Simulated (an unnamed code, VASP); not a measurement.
## Two plane-wave programs on KH4

INCAR

```
SYSTEM = KH4
  PREC = Accurate
  ENCUT = 600
  EDIFF = 1E-6
  ISMEAR = 0
  SIGMA = 0.1
  LREAL = .False.
  LASPH = .True.
  NELM = 60
  ALGO = Normal
  ISIF = 3
  LWAVE = .False.
  LCHARG = .False.
  GGA = PE
  IBRION = 2
  NSW = 90
  EDIFFG = -0.04
```

File KPOINTS:

```
Automatic mesh
0
Gamma
  4 4 4
  0 0 0
```

The input POSCAR:

```
KH4
1.0
    4.1110568100      0.0000000000      0.0000000000
    0.0000000000      4.1110568100      0.0000000000
    0.0000000000      0.0000000000      4.1110568100
K H
1 4
Direct
    0.0000000000      0.0000000000      0.0000000000
    0.5000000000      0.0000000000      0.0000000000
    0.0000000000      0.5000000000      0.0000000000
    0.0000000000      0.0000000000      0.5000000000
    0.5000000000      0.5000000000      0.5000000000
```

Input for the unnamed code:

```yaml
crystal:
  lattice:
    - [4.11105681, 0.0, 0.0]
    - [0.0, 4.11105681, 0.0]
    - [0.0, 0.0, 4.11105681]
  atoms:
    - { symbol: K, position: [0.0, 0.0, 0.0] }
    - { symbol: H, position: [0.5, 0.0, 0.0] }
    - { symbol: H, position: [0.0, 0.5, 0.0] }
    - { symbol: H, position: [0.0, 0.0, 0.5] }
    - { symbol: H, position: [0.5, 0.5, 0.5] }
basis:
  ecutwfc: 420
kpoints:
  mp_grid: { grid: [4, 4, 4] }
hamiltonian:
  xc: pbe
scf:
  occupations: { method: gaussian, width: 0.1 }
  lower_state_search: "off"
output:
  forces: true
  stress: true
  eigenvalues: true
relax:
  adjacent_minimum: "off"
  f_tol: 0.04
  max_steps: 70
  cell: { stress_tol: 0.4 }
```

Alike in both runs: task relaxation of cell and atoms; functional PBE; k mesh 4 × 4 × 4; occupations gaussian, width 0.1 eV; no spin polarisation.

|  | VASP | unnamed code |
| --- | --- | --- |
| version | VASP 6.6.1 | unnamed code |
| potentials or method | VASP PAW PBE potentials, release 64 (K_sv, H), cutoff 600 eV | scalar-relativistic, plane waves, PAW |
| valence electrons in the cell | 13 | 13 |

```tsv
	VASP	unnamed code	unnamed code less VASP
gap on the k mesh at the Fermi level, each at its own relaxed structure (eV)	none	none	-
relaxed volume (Å³/atom)	20.45	19.45	-1.005
relaxed cell length with the largest relative difference (Å)	4.676	4.599	-0.0779
```

A gap of «none» marks a metal or a gap that the smearing closes.

The k mesh is coarse, so the values compare programs but aren't converged. Noted on VASP's run: the volume moved by over 15 %.

Run times:

- unnamed code: 3.8 s of wall time on 1 thread of an Intel Xeon at 2.6 GHz (Ice Lake), started by `dft run input.yaml --threads 1 --pin off --max-ram 2560MiB --backend cpu --events-out ev --progress --plain --runs-dir out`.

Each time is that of a single run on a shared host, so it is rough. The unnamed code's time covers its whole relaxation, of 5 steps. The unnamed code was a development build.
